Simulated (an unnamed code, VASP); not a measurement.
## One calculation of Sr2AlO, two programs

```
Sr Al O
1.0
     6.58333    0.00000    0.00000
    -3.29167    5.70133    0.00000
     0.00000    0.00000    8.86620
Sr Al O
4 2 2
Direct
  0.33333 0.66667 0.00000
  0.66667 0.33333 0.00000
  0.00000 0.00000 0.50000
  0.00000 0.00000 0.00000
  0.33333 0.66667 0.50000
  0.66667 0.33333 0.50000
  0.00000 0.00000 0.24735
  0.00000 0.00000 0.75265
```

Alike in both runs: functional PBE; k mesh 6 × 6 × 2; occupations gaussian, width 0.1 eV; no spin polarisation.

The unnamed code relaxed the structure, and its values are those at the end. VASP's run is a single point on that final structure, the one shown.

|  | VASP | unnamed code |
| --- | --- | --- |
| version | VASP 6.6.1 | unnamed code |
| potentials or method | VASP PAW PBE potentials, release 64 (Sr_sv, Al, O) | scalar-relativistic, plane waves, PAW |
| plane-wave cutoff (eV) | 520 | 420 |
| valence electrons in the cell | 58 | 58 |

VASP gave:

- gap on the k mesh at the Fermi level (eV): none
- pressure (GPa): 0.2
- rms of the force components (eV/Å): 0.006

Which values does the unnamed code return?

gap on the k mesh at the Fermi level (eV): none; pressure (GPa): 0.1; rms of the force components (eV/Å): 0.003.

A gap of «none» marks a metal or a gap that the smearing closes. The functional is the same, so the differences come from potentials, cutoffs and numerics.

Cost of the runs:

|  | unnamed code | VASP |
| --- | --- | --- |
| wall time | 120 s | not given |
| run on | 1 thread | 1 core |
| processor | Arm Neoverse V1 | Intel Xeon 6975P-C (Granite Rapids) |
| launch command | `dft run input.yaml --threads 1 --pin off --max-ram 2560MiB --backend cpu --events-out ev --progress --plain --runs-dir out` | `mpirun -np 1 vasp_std > vasp.out` |

Each time is that of a single run on a host shared with other jobs, which can slow it. The unnamed code's time covers its whole relaxation, of 14 steps. The unnamed code was a development build. These times show the scale of the cost.
